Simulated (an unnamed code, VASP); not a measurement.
# InAs in VASP and in the unnamed code

```
CELL_PARAMETERS angstrom
0.00000 3.04392 3.04392
3.04392 0.00000 3.04392
3.04392 3.04392 0.00000
ATOMIC_POSITIONS crystal
In 0.00000 0.00000 0.00000
As 0.75000 0.75000 0.75000
```

Alike in both runs: task single point; functional PBEsol; k mesh 12 × 12 × 12; occupations fermi-dirac, width 0.1 eV; non-collinear spin, spin-orbit coupling.

|  | VASP | unnamed code |
| --- | --- | --- |
| version | VASP 6.6.1 | unnamed code |
| potentials or method | VASP PAW PBE potentials, release 64 (In_d, As) | PAW with the unnamed code's default frozen-core files, fully relativistic files with spin-orbit coupling |
| plane-wave cutoff (eV) | 500 | 420 |
| valence electrons in the cell | 18 | 28 |

```csv
,VASP,unnamed code,unnamed code less VASP
pressure (GPa),0.0,-0.1,-0.12
```

VASP's potentials were made for PBE, not for PBEsol. VASP's potentials hold 18 valence electrons a cell and the unnamed code's 28, so a difference there can come from the potentials and not from the codes.

How long it took:

- unnamed code: 61 s of wall time on 1 thread of an Arm Neoverse V2, started by `dft run input.yaml --threads 1 --pin off --max-ram 3072MiB --backend cpu --events-out ev --progress --plain --runs-dir out`.

Each run was timed once on a host shared with other jobs, which can slow it. A time includes anything else that the run computed. The unnamed code was a development build.
